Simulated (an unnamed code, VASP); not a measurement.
## SiB6 in VASP and in the unnamed code

Contents of INCAR:

```
SYSTEM = SiB6
  PREC = Accurate
  ENCUT = 600
  EDIFF = 1E-6
  ISMEAR = 0
  SIGMA = 0.1
  LREAL = .False.
  LASPH = .True.
  NELM = 60
  ALGO = Normal
  ISIF = 3
  LWAVE = .False.
  LCHARG = .False.
  GGA = PE
  IBRION = 2
  NSW = 90
  EDIFFG = -0.04
```

File KPOINTS:

```
regular mesh
0
Gamma
  6 6 4
  0 0 0
```

Contents of POSCAR:

```
SiB6
1.0
    3.6183225700      0.0000000000      0.0000000000
   -1.8091612900      3.1335592700      0.0000000000
    0.0000000000      0.0000000000      6.2051358000
Si B
1 6
Direct
    0.0000000000      0.0000000000      0.5000000000
    0.3333333300      0.6666666700      0.0000000000
    0.6666666700      0.3333333300      0.0000000000
    0.4748320800      0.0000000000      0.5000000000
    0.0000000000      0.4748320800      0.5000000000
    0.5251679200      0.5251679200      0.5000000000
    0.0000000000      0.0000000000      0.0000000000
```

Input for the unnamed code:

```yaml
crystal:
  lattice:
    - [3.61832257, 0.0, 0.0]
    - [-1.80916129, 3.13355927, 0.0]
    - [0.0, 0.0, 6.2051358]
  atoms:
    - { symbol: Si, position: [0.0, 0.0, 0.5] }
    - { symbol: B, position: [0.33333333, 0.66666667, 0.0] }
    - { symbol: B, position: [0.66666667, 0.33333333, 0.0] }
    - { symbol: B, position: [0.47483208, 0.0, 0.5] }
    - { symbol: B, position: [0.0, 0.47483208, 0.5] }
    - { symbol: B, position: [0.52516792, 0.52516792, 0.5] }
    - { symbol: B, position: [0.0, 0.0, 0.0] }
basis:
  ecutwfc: 420
kpoints:
  mp_grid: { grid: [6, 6, 4] }
hamiltonian:
  xc: pbe
scf:
  occupations: { method: gaussian, width: 0.1 }
  lower_state_search: "off"
output:
  forces: true
  stress: true
  eigenvalues: true
relax:
  adjacent_minimum: "off"
  f_tol: 0.04
  max_steps: 70
  cell: { stress_tol: 0.4 }
```

Alike in both runs: task relaxation of cell and atoms; functional PBE; k mesh 6 × 6 × 4; occupations gaussian, width 0.1 eV; no spin polarisation.

|  | VASP | unnamed code |
| --- | --- | --- |
| version | VASP 6.6.1 | unnamed code |
| potentials or method | VASP PAW PBE potentials, release 64 (Si, B), cutoff 600 eV | scalar-relativistic, plane waves, PAW |
| valence electrons in the cell | 22 | 22 |

VASP gave:

| Property | Result |
| --- | --- |
| gap on the k mesh at the Fermi level, each at its own relaxed structure (eV) | none |
| relaxed volume (Å³/atom) | 12.25 |
| relaxed cell length with the largest relative difference (Å) | 7.477 |

Q: Estimate the unnamed code's values.

A: gap on the k mesh at the Fermi level, each at its own relaxed structure (eV): none; relaxed volume (Å³/atom): 12.36; relaxed cell length with the largest relative difference (Å): 7.534.

A gap of «none» marks a metal or a gap that the smearing closes.

Noted on VASP's run: the volume moved by over 15 %.

Cost of the runs:

- unnamed code: 32 s of wall time on 1 thread of an Arm Neoverse V1, started by `dft run input.yaml --threads 1 --pin off --max-ram 2560MiB --backend cpu --events-out ev --progress --plain --runs-dir out`.

Each time is that of a single run on a host shared with other jobs, which can slow it. The unnamed code's time covers its whole relaxation, of 10 steps. The unnamed code was a development build. These times show the scale of the cost.
